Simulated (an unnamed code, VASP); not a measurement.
Al2O3 in VASP and in the unnamed code

```xyz
10
Lattice="5.9168 -1.4616 -0.0129 5.9168 1.4616 -0.0129 -1.3561 0.0000 5.4786" Properties=species:S:1:pos:R:3 pbc="T T T"
Al   -0.0060    0.0000    4.3595
Al   10.4836    0.0000    1.0934
Al    3.1196    0.0000    3.7339
Al    7.3579    0.0000    1.7190
O     1.7683    0.0000    0.5931
O     8.7092    0.0000    4.8598
O     5.5107    0.0000    1.3927
O     4.9668    0.0000    4.0602
O     9.1962    0.0000    2.3562
O     1.2813    0.0000    3.0967
```

Alike in both runs: functional PBE; dispersion D3(BJ); k mesh 8 × 8 × 4; occupations gaussian, width 0.02 eV; no spin polarisation.

The unnamed code relaxed the structure, and its values are those at the end. VASP's run is a single point on that final structure, the one shown.

|  | VASP | unnamed code |
| --- | --- | --- |
| version | VASP 6.6.1 | unnamed code |
| potentials or method | VASP PAW PBE potentials, release 64 (Al, O) | scalar-relativistic, plane waves, PAW |
| plane-wave cutoff (eV) | 600 | 420 |
| valence electrons in the cell | 48 | 48 |

|  | VASP | unnamed code | unnamed code less VASP |
| --- | --- | --- | --- |
| gap on the k mesh at the Fermi level (eV) | 4.62 | 4.63 | +0.005 |
| least direct gap on the mesh (eV) | 4.91 | 4.92 | +0.004 |
| pressure (GPa) | -0.4 | 0.0 | +0.40 |
| rms of the force components (eV/Å) | 0.007 | 0.004 | -0.0029 |

Time and hardware:

|  | VASP | unnamed code |
| --- | --- | --- |
| wall time | not given | 124 s |
| run on | 1 core | 1 thread |
| processor | virtual AMD Turin | Intel Xeon at 2.7 GHz |
| launch command | `mpirun -np 1 vasp_std > vasp.out` | `dft run input.yaml --threads 1 --pin off --max-ram 2560MiB --backend cpu --events-out ev --progress --plain --runs-dir out` |

Each run was timed once on a shared host, so it is rough. The unnamed code's time covers its whole relaxation, of 7 steps. The unnamed code was a development build. These times show the scale of the cost.
